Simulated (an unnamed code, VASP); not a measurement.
## One calculation of Sc3H2, two programs

```xyz
5
Lattice="4.4354 -2.5509 0.0024 4.4354 2.5509 0.0024 -0.0017 0.0000 3.2274" Properties=species:S:1:pos:R:3 pbc="T T T"
Sc    2.9685    0.0000    3.2290
Sc   -0.0009    0.0000    1.6137
Sc    5.9006    0.0000    0.0032
H     2.2168    1.2754    1.6149
H     2.2168   -1.2754    1.6149
```

Alike in both runs: task relaxation of cell and atoms; functional PBE; k mesh 8 × 8 × 10; occupations gaussian, width 0.1 eV; no spin polarisation.

```csv
,VASP,unnamed code
version,VASP 6.6.1,unnamed code
potentials or method,"VASP PAW PBE potentials, release 64 (Sc_sv, H)","scalar-relativistic, plane waves, PAW"
plane-wave cutoff (eV),500,420
valence electrons in the cell,35,35
```

The unnamed code gave:

| Quantity | Value |
| --- | --- |
| gap on the k mesh at the Fermi level, each at its own relaxed structure (eV) | none |
| relaxed volume (Å³/atom) | 14.59 |
| relaxed length of the cell vector where the two differ most in proportion (Å) | 3.225 |

Problem. What did VASP give for the same quantities?

Solution. gap on the k mesh at the Fermi level, each at its own relaxed structure (eV): none; relaxed volume (Å³/atom): 14.60; relaxed length of the cell vector where the two differ most in proportion (Å): 3.227.

A gap of «none» marks a metal or a gap that the smearing closes. The unnamed code's warnings: structure snapped to symmetry.

How long it took:

|  | VASP | unnamed code |
| --- | --- | --- |
| wall time | not given | 26 s |
| run on | 1 core | 2 threads |
| processor | AMD EPYC 9755 | Arm Neoverse V1 |
| launch command | `mpirun -np 1 vasp_std > vasp.out` | `dft run input.yaml --threads 2 --pin off --max-ram 5120MiB --backend cpu --events-out ev --progress --plain --runs-dir out` |

Each run was timed once on a host shared with other jobs, which can slow it. The unnamed code's time covers its whole relaxation, of 4 steps. The unnamed code was a development build.
